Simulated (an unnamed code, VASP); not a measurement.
## Two plane-wave programs on MgO

```xyz
2
Lattice="0.0000 2.0595 2.0929 2.0595 0.0000 2.0929 2.0595 2.0595 0.0000" Properties=species:S:1:pos:R:3 pbc="T T T"
Mg    0.0000    0.0000    0.0000
O     2.0595    2.0595    2.0929
```

Change from the starting cell: strained cell.

Alike in both runs: task relaxation of the atoms; functional LDA; k mesh 8 × 8 × 8; occupations gaussian, width 0.02 eV; no spin polarisation.

|  | VASP | unnamed code |
| --- | --- | --- |
| version | VASP 6.6.1 | unnamed code |
| potentials or method | VASP PAW LDA potentials, release 64 (Mg, O), cutoff 520 eV | scalar-relativistic, plane waves, PAW |
| valence electrons in the cell | 8 | 16 |

```csv
,VASP,unnamed code,unnamed code less VASP
"gap on the k mesh at the Fermi level, each at its own relaxed structure (eV)",5.15,5.15,+0.004
```

LDA's correlation is that of Perdew and Zunger in VASP and of Perdew and Wang (1992) in the unnamed code. VASP's potentials hold 8 valence electrons a cell and the unnamed code's 16, so a difference there can come from the potentials and not from the codes. The unnamed code's warnings: stress scf threshold loose.

Noted on VASP's run: the relaxation stopped at its first step, so nothing moved.

Cost of the runs:

- unnamed code: 0.43 s of wall time on 4 threads of an Arm Neoverse V1, started by `dft run input.yaml --threads 4 --pin off --max-ram 10240MiB --backend cpu --events-out ev --progress --plain --runs-dir out`.

Each run was timed once on a host shared with other jobs, which can slow it. The unnamed code's time covers its whole relaxation. The unnamed code was a development build.
